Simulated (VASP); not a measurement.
Here is a VASP 6.6.1 calculation.

The input INCAR:

```
ALGO = Normal
EDIFF = 1E-6
ENCUT = 500
GGA = PE
GGA_COMPAT = F
ISIF = 2
ISMEAR = 0
LASPH = T
LCHARG = T
LELF = T
LREAL = F
LVHAR = T
LWAVE = F
NBANDS = 17
NELM = 120
PREC = Accurate
SIGMA = 0.1
```

File KPOINTS:

```
k-points
0
Gamma
  6 6 6
```

The input POSCAR:

```
TeRu
1.0
    3.3174643778      0.0000000000      0.0000000000
    0.0000000000      3.3174643778      0.0000000000
    0.0000000000      0.0000000000      3.3228383761
Te Ru
1 1
Direct
    0.0000000000      0.0000000000      0.0000000000
    0.5000000000      0.5000000000      0.5000000000
```

Potentials or basis: VASP PAW PBE potentials, release 64 (Te, Ru_pv).

Command:

```sh
$ cat potpaw_PBE.64/Te/POTCAR potpaw_PBE.64/Ru_pv/POTCAR > POTCAR
$ mpirun -np 1 vasp_std > vasp.out
```

Problem. Estimate the band gap on the k mesh.

Solution. Zero (bands 10 and 11 overlap by 2.65 eV).

Problem. Predict the pressure.

Solution. -0.5 GPa.

Caveat: spin-orbit coupling is left out, which moves the levels of the heavy elements.

Time and hardware: the PBE single point behind this (2 atoms in its input) took 12 s on one MPI rank of Intel Xeon 8481C. The host was shared with other jobs, which can slow a run.
